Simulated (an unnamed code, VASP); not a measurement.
**HfW: VASP beside the unnamed code**

```
CELL_PARAMETERS angstrom
0.00000 3.07329 3.07329
3.07329 0.00000 3.07329
3.07329 3.07329 0.00000
ATOMIC_POSITIONS crystal
Hf 0.25000 0.25000 0.25000
W 0.00000 0.00000 0.00000
```

Alike in both runs: functional PBE; k mesh 16 × 16 × 16; occupations gaussian, width 0.1 eV; no spin polarisation.

The unnamed code relaxed the structure, and its values are those at the end. VASP's run is a single point on that final structure, the one shown.

|  | VASP | unnamed code |
| --- | --- | --- |
| version | VASP 6.6.1 | unnamed code |
| potentials or method | VASP PAW PBE potentials, release 64 (Hf_pv, W_sv) | scalar-relativistic, plane waves, PAW |
| plane-wave cutoff (eV) | 520 | 420 |
| valence electrons in the cell | 24 | 40 |

|  | VASP | unnamed code | unnamed code less VASP |
| --- | --- | --- | --- |
| gap on the k mesh at the Fermi level (eV) | none | none | - |
| pressure (GPa) | -0.2 | 0.0 | +0.21 |

A gap of «none» marks a metal or a gap that the smearing closes. VASP's potentials hold 24 valence electrons a cell and the unnamed code's 40, so a difference there can come from the potentials and not from the codes.

Neither program's run includes spin-orbit coupling.

Cost of the runs:

|  | VASP | unnamed code |
| --- | --- | --- |
| wall time | not given | 47 s |
| run on | 1 core | 1 thread |
| processor | Intel Xeon 8259CL | Arm Neoverse V1 |
| launch command | `mpirun -np 1 vasp_std > vasp.out` | `dft run input.yaml --threads 1 --pin off --max-ram 2048MiB --backend cpu --events-out ev --progress --plain --runs-dir out` |

Each run was timed once on a host shared with other jobs, which can slow it. The unnamed code's time covers its whole relaxation, of 2 steps. The unnamed code was a development build.
